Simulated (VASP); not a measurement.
Wanted: the native input for a VASP 6.6.1 run.

```
Task                   : single point
Functional             : PBE
Potentials or basis    : VASP PAW PBE potentials, release 64 (Cu, Al)
Cutoff                 : 600 eV
k mesh                 : 13 × 13 × 13
Occupations            : fermi-dirac, width 0.1 eV
Spin                   : no spin polarisation
Dipole correction      : no
Further INCAR settings : ALGO = Normal; EDIFF = 1e-06; NBANDS = 14
```

The structure of AlCu (rocksalt type) lies in POSCAR:

```
AlCu
1.0
    0.0000000000      2.4730936950      2.4730936950
    2.4730936950      0.0000000000      2.4730936950
    2.4730936950      2.4730936950      0.0000000000
Cu Al
1 1
Direct
    0.0000000000      0.0000000000      0.0000000000
    0.5000000000      0.5000000000      0.5000000000
```

The input as run:

INCAR

```
  PREC = Accurate
  ENCUT = 600
  EDIFF = 1E-6
  ISMEAR = -1
  SIGMA = 0.1
  LREAL = False
  LASPH = True
  NELM = 120
  ALGO = Normal
  ISIF = 2
  LWAVE = False
  LCHARG = False
  GGA = PE
  NBANDS = 14
  GGA_COMPAT = False
```

KPOINTS

```
Automatic mesh
0
Gamma
  13 13 13
```

Potentials or basis: VASP PAW PBE potentials, release 64 (Cu, Al).

Run with:

```bash
$ cat potpaw_PBE.64/Cu/POTCAR potpaw_PBE.64/Al/POTCAR > POTCAR
$ mpirun -np 1 vasp_std > vasp.out
```

Results of the run:

The pressure is 5.8 GPa and the band gap on the k mesh is zero (bands 7 and 8 overlap by 7.26 eV).

Caveat: the cell stands under pressure.

Wall time 25 s on 1 thread of Intel Xeon 8481C (shared host), peak memory 0.19 GiB.
